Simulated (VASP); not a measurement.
# P in VASP: a series of runs, part 3 of 3

VASP 6.6.1.

## Step 6: Electric field gradients, PBE (z stretched by -4 % at fixed volume)

The input, INCAR:

```
PREC = Accurate
ENCUT = 400
EDIFF = 1E-8
ISMEAR = -1
SIGMA = 0.03
LREAL = F
LASPH = T
NELM = 120
ALGO = Normal
ISIF = 2
LWAVE = F
LCHARG = F
GGA = PE
LEFG = T
NBANDS = 8
GGA_COMPAT = F
```

The input, KPOINTS:

```
regular mesh
0
Gamma
  15 15 15
```

The input, POSCAR:

```
P
1.0
    2.4967806350      0.0000000000      0.0000000000
    0.0000000000      2.4967806350      0.0000000000
    0.0000000000      0.0000000000      2.3484820052
P
1
Direct
    0.0000000000      0.0000000000      0.0000000000
```

Potentials or basis: VASP PAW PBE potentials, release 64 (P).

Launch:

```bash
$ cat potpaw_PBE.64/P/POTCAR > POTCAR
$ mpirun -np 1 vasp_std > vasp.out
```

OUTCAR:

```text
PREC = Accurate
   ENCUT = 400
   EDIFF = 1E-8
   ISMEAR = -1
   LREAL = F
   LASPH = T
   NELM = 120
   ISIF = 2
   GGA = PE

 ion  position               nearest neighbor table
   1  0.000  0.000  0.000-

  LATTYP: Found a simple tetragonal cell.
 ALAT       =     2.4967806350
 C/A-ratio  =     0.9406040612

  Lattice vectors:

 A1 = (   2.4967806350,   0.0000000000,   0.0000000000)
 A2 = (   0.0000000000,   2.4967806350,   0.0000000000)
 A3 = (   0.0000000000,   0.0000000000,   2.3484820052)

Analysis of symmetry for initial positions (statically):
=====================================================================
 Subroutine PRICEL returns:
 Original cell was already a primitive cell.

 Routine SETGRP: Setting up the symmetry group for a
 simple tetragonal supercell.

 Subroutine GETGRP returns: Found 16 space group operations
 (whereof 16 operations were pure point group operations)
 out of a pool of 16 trial point group operations.

The static configuration has the point symmetry D_4h.

Analysis of symmetry for dynamics (positions and initial velocities):
=====================================================================
 Subroutine PRICEL returns:
 Original cell was already a primitive cell.

 Routine SETGRP: Setting up the symmetry group for a
 simple tetragonal supercell.

 Subroutine GETGRP returns: Found 16 space group operations
 (whereof 16 operations were pure point group operations)
 out of a pool of 16 trial point group operations.

The dynamic configuration has the point symmetry D_4h.

[... 152 lines left out ...]
      1      -6.9111      2.00000
      2      13.6932      0.00000
      3      13.6932      0.00000
      4      15.9938      0.00000
      5      16.3333      0.00000
      6      16.5374      0.00000
      7      24.0295      0.00000
      8      32.7337      0.00000
[... 243 lines left out ...]
 k-point    24 :       0.3333    0.2000    0.0000
  band No.  band energies     occupation
      1      -3.7958      2.00000
      2       4.4882      2.00000
      3       9.7088      0.08547
      4      18.5588      0.00000
      5      18.9966      0.00000
      6      22.2906      0.00000
      7      27.7861      0.00000
      8      28.1102      0.00000

 [... further k-points ...]

------------------------ aborting loop because EDIFF is reached ----------------------------------------

  FORCE on cell =-STRESS in cart. coord.  units (eV):
  Direction    XX          YY          ZZ          XY          YZ          ZX
  --------------------------------------------------------------------------------------
  -------------------------------------------------------------------------------------
  Total       -0.4560020     -0.4560020      0.9760490      0.0000000     -0.0000000      0.0000000
  in kB      -49.9033108    -49.9033108    106.8154781      0.0000000     -0.0000000      0.0000000
  external PRESSURE =       2.3362855 kB  Pullay stress =       0.0000000 kB

 VOLUME and BASIS-vectors are now :
 -----------------------------------------------------------------------------
  energy-cutoff  :      400.00
  volume of cell :       14.64
      direct lattice vectors                 reciprocal lattice vectors
     2.496780635  0.000000000  0.000000000     0.400515763  0.000000000  0.000000000
     0.000000000  2.496780635  0.000000000     0.000000000  0.400515763  0.000000000
     0.000000000  0.000000000  2.348482005     0.000000000  0.000000000  0.425806967

 POSITION                                       TOTAL-FORCE (eV/Angst)
 -----------------------------------------------------------------------------------
      0.00000      0.00000      0.00000         0.000000      0.000000      0.000000
 -----------------------------------------------------------------------------------
    total drift:                                0.000000     -0.000000     -0.000000

  FREE ENERGIE OF THE ION-ELECTRON SYSTEM (eV)
  ---------------------------------------------------
  free  energy   TOTEN  =        -5.2458023724 eV

  energy  without entropy=       -5.2449847706  energy(sigma->0) =       -5.24539357

 Electric field gradients (V/A^2)
---------------------------------------------------------------------
 ion       V_xx      V_yy      V_zz      V_xy      V_xz      V_yz
---------------------------------------------------------------------
   1       3.391     3.391    -6.783    -0.000    -0.000    -0.000
---------------------------------------------------------------------

 Electric field gradients after diagonalization (V/A^2)
 (convention: |V_zz| > |V_xx| > |V_yy|)
----------------------------------------------------------------------
 ion       V_xx      V_yy      V_zz     asymmetry (V_yy - V_xx)/ V_zz
----------------------------------------------------------------------
   1       3.391     3.391    -6.783       0.000
----------------------------------------------------------------------

           NMR quadrupolar parameters

 Cq : quadrupolar parameter    Cq=e*Q*V_zz/h
 eta: asymmetry parameters     (V_yy - V_xx)/ V_zz
 Q  : nuclear electric quadrupole moment in mb (millibarn)
----------------------------------------------------------------------
 ion       Cq(MHz)       eta       Q (mb)
----------------------------------------------------------------------
   1      -0.016       0.000       1.000
----------------------------------------------------------------------
```

stdout:

```text
POSCAR found type information on POSCAR P
 POSCAR found :  1 types and       1 ions
 scaLAPACK will be used
 LDA part: xc-table for (Slater+PW92), standard interpolation
 POSCAR, INCAR and KPOINTS ok, starting setup
 FFT: planning ... GRIDC
 FFT: planning ... GRID_SOFT
 FFT: planning ... GRID
 WAVECAR not read
 entering main loop
ion   1
```

Run time: 15 s. Hardware: 1 thread of Intel Xeon 8259CL, shared host; peak memory 0.12 GiB.

Results:

| Property | Result |
| --- | --- |
| Free energy | -5.2458 eV |
| Pressure | 0.2 GPa |

Stress tensor (GPa, compression positive):
```
-4.99  0.00  0.00
 0.00 -4.99  0.00
 0.00  0.00 10.68
```

Electric field gradients, principal values (V/Å²):
```tsv
atom	least	middle	greatest (by size)
1 P	3.391	3.391	-6.783
```

Caveat: without QUAD_EFG the Cq values of the log hold for a quadrupole moment of 1 mb, not for the nuclei.

## Step 7: The runs side by side

| cell | k mesh | gap on the mesh (eV) | pressure (GPa) |
| --- | --- | --- | --- |
| a = 2.446 Å, 1 atom | 4 × 4 × 4 | none | -0.2 |
| a = 2.446 Å, 1 atom | 8 × 8 × 8 | none | -0.6 |
| a = 2.446 Å, 1 atom | 11 × 11 × 11 | none | 0.1 |
| a = 2.446 Å, 1 atom | 21 × 21 × 21 | none | 0.0 |
| a = 2.497, b = 2.497, c = 2.348 Å, 1 atom | 15 × 15 × 15 | none | 0.2 |

Alike in all rows: task electric field gradients; level PBE; potentials or basis VASP PAW PBE potentials, release 64 (P); no spin polarisation; cutoff (eV) 400; smearing fermi-dirac 0.03 eV.

Caveats: some runs use coarse meshes.

Total energies depend on the potentials used, so only differences within one code and one set of settings carry meaning.
